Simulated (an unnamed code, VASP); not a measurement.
## TiRh3: VASP beside the unnamed code

```
Ti Rh
1.0
     3.84840    0.00000    0.00000
     0.00000    3.84840    0.00000
     0.00000    0.00000    3.84840
Ti Rh
1 3
Direct
  0.00000 0.00000 0.00000
  0.00000 0.50000 0.50000
  0.50000 0.00000 0.50000
  0.50000 0.50000 0.00000
```

Alike in both runs: task relaxation of cell and atoms; functional LDA; k mesh 12 × 12 × 12; occupations gaussian, width 0.1 eV; no spin polarisation.

```csv
,VASP,unnamed code
version,VASP 6.6.1,unnamed code
potentials or method,"VASP PAW LDA potentials, release 64 (Ti_sv, Rh_pv)","scalar-relativistic, plane waves, PAW"
plane-wave cutoff (eV),600,420
valence electrons in the cell,57,63
```

|  | VASP | unnamed code | unnamed code less VASP |
| --- | --- | --- | --- |
| gap on the k mesh at the Fermi level, each at its own relaxed structure (eV) | none | none | - |
| relaxed volume (Å³/atom) | 13.44 | 13.40 | -0.034 |
| relaxed length of the cell vector where the two differ most in proportion (Å) | 3.774 | 3.771 | -0.0032 |

LDA's correlation is that of Perdew and Zunger in VASP and of Perdew and Wang (1992) in the unnamed code. A gap of «none» marks a metal or a gap that the smearing closes. VASP's potentials hold 57 valence electrons a cell and the unnamed code's 63, so a difference there can come from the potentials and not from the codes.
